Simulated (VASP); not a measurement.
Runs of VASP 6.6.1 on LiF. Symmetry: F-43m, No. 216, cubic system. The conventional cell has a = 4.289 Å, b = 4.289 Å, c = 4.289 Å, α = 90.00°, β = 90.00°, γ = 90.00°. Within 2.5 Å of Li (site symmetry -43m) lie 4 F at 1.86 Å. F (site symmetry -43m) has 4 Li at 1.86 Å within 2.5 Å. 

| level | potentials or basis | k mesh | gap on the mesh (eV) | pressure (GPa) |
| --- | --- | --- | --- | --- |
| PBE | VASP PAW PBE potentials, release 64 (Li_sv, F) | 10 × 10 × 10 | 7.92 | 2.6 |
| LDA | VASP PAW LDA potentials, release 64 (Li_sv, F) | 6 × 6 × 6 | (a) | -3.8 |
| PBE | VASP PAW PBE potentials, release 64 (Li_sv, F) | 12 × 12 × 12 | 7.92 | 2.6 |
| PBE | VASP PAW PBE potentials, release 64 (Li_sv, F) | 16 × 16 × 16 | 7.92 | 2.6 |
| PBE | VASP PAW PBE potentials, release 64 (Li_sv, F) | 20 × 20 × 20 | 7.92 | 2.6 |

Alike in all rows: task single point; no spin polarisation; cell as given; cutoff (eV) 750; smearing gaussian 0.01 eV.

Fill in the values left out.

(a) 7.60.

Caveats: some runs use coarse meshes; the structure was generated, so it needn't be the stable form of LiF.

A k mesh can miss the band edges.

Wall time of the runs with 2 atoms in the input: LDA single point, 3 s; PBE single point (4 runs), 8.4 to 46 s each. They ran on one MPI rank of Intel Xeon 6975P-C (Granite Rapids). Launch command: `mpirun -np 1 vasp_std > vasp.out`. This isn't a like-for-like benchmark. The hosts were shared with other jobs, which can slow a run.
